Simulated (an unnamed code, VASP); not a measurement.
Given: the input of a run of the unnamed code on ZnF2.

The input input.yaml:

```yaml
crystal:
  lattice:
    - [4.7970744069, 0.0, 0.0]
    - [0.0, 4.7970744069, 0.0]
    - [0.0, 0.0, 3.1952626629]
  atoms:
    - { symbol: Zn, position: [0.5, 0.5, 0.5] }
    - { symbol: Zn, position: [0.0, 0.0, 0.0] }
    - { symbol: F, position: [0.8024, 0.1976, 0.5] }
    - { symbol: F, position: [0.6976, 0.6976, 0.0] }
    - { symbol: F, position: [0.1976, 0.8024, 0.5] }
    - { symbol: F, position: [0.3024, 0.3024, 0.0] }
kpoints:
  mp_grid: { grid: [6, 6, 9] }
scf:
  occupations: { method: fermi_dirac, width: 0.05 }
hamiltonian:
  xc: pbesol
  pseudopotentials: { kind: all_electron, lapw: { basis_error: 0.001 } }
output:
  forces: true
  stress: true
  eigenvalues: true
```

Potentials or basis: all-electron LAPW, scalar-relativistic.

Run with:

```console
$ dft run input.yaml --threads 4 --pin off --max-ram 12288MiB --backend cpu --events-out ev --progress --plain --runs-dir out
```

Task: Translate it to VASP 6.6.1. Potentials there: VASP PAW PBE potentials, release 64 (Zn, F).

Result: As run (the cutoff follows the program's own potentials):

INCAR

```
SYSTEM = ZnF2
  PREC = Accurate
  ENCUT = 600
  EDIFF = 1E-6
  ISMEAR = -1
  SIGMA = 0.05
  LREAL = .FALSE.
  LASPH = .TRUE.
  NELM = 120
  ALGO = Normal
  ISIF = 2
  LWAVE = .FALSE.
  LCHARG = .TRUE.
  GGA = PS
  LELF = .TRUE.
  LVHAR = .TRUE.
  NBANDS = 35
  GGA_COMPAT = .FALSE.
```

Contents of KPOINTS:

```
Automatic mesh
0
G
  6 6 9
  0 0 0
```

The input POSCAR:

```
ZnF2
1.0
    4.7970744069      0.0000000000      0.0000000000
    0.0000000000      4.7970744069      0.0000000000
    0.0000000000      0.0000000000      3.1952626629
Zn F
2 4
Direct
    0.5000000000      0.5000000000      0.5000000000
    0.0000000000      0.0000000000      0.0000000000
    0.8024000000      0.1976000000      0.5000000000
    0.6976000000      0.6976000000      0.0000000000
    0.1976000000      0.8024000000      0.5000000000
    0.3024000000      0.3024000000      0.0000000000
```

Potentials or basis: VASP PAW PBE potentials, release 64 (Zn, F).

Command:

```console
$ cat potpaw_PBE.64/Zn/POTCAR potpaw_PBE.64/F/POTCAR > POTCAR
$ mpirun -np 1 vasp_std > vasp.out
```

Both were run:

|  | VASP | unnamed code | unnamed code less VASP |
| --- | --- | --- | --- |
| gap on the k mesh at the Fermi level (eV) | 3.23 | 3.33 | +0.094 |
| least direct gap on the mesh (eV) | 3.23 | 3.33 | +0.094 |
| pressure (GPa) | -5.5 | -5.9 | -0.38 |
| traceless stress, the component that is largest in VASP (GPa) | -0.82 | -0.98 | -0.152 |
| rms of the force components (eV/Å) | 0.063 | 0.066 | +0.0034 |

VASP's potentials were made for PBE, not for PBEsol. Atom by atom the forces differ by 0.003 eV/Å (rms over components). The unnamed code ran all-electron here, and VASP with PAW potentials.

Cost of the runs:

|  | unnamed code | VASP |
| --- | --- | --- |
| wall time | 24 s | not given |
| run on | 4 threads | 1 core |
| processor | Intel Xeon Platinum 8375C (Ice Lake) | Intel Xeon 8259CL |
| launch command | `dft run input.yaml --threads 4 --pin off --max-ram 12288MiB --backend cpu --events-out ev --progress --plain --runs-dir out` | `mpirun -np 1 vasp_std > vasp.out` |

Each time is that of a single run on a host shared with other jobs, which can slow it. A time includes anything else that the run computed. The unnamed code was a development build.
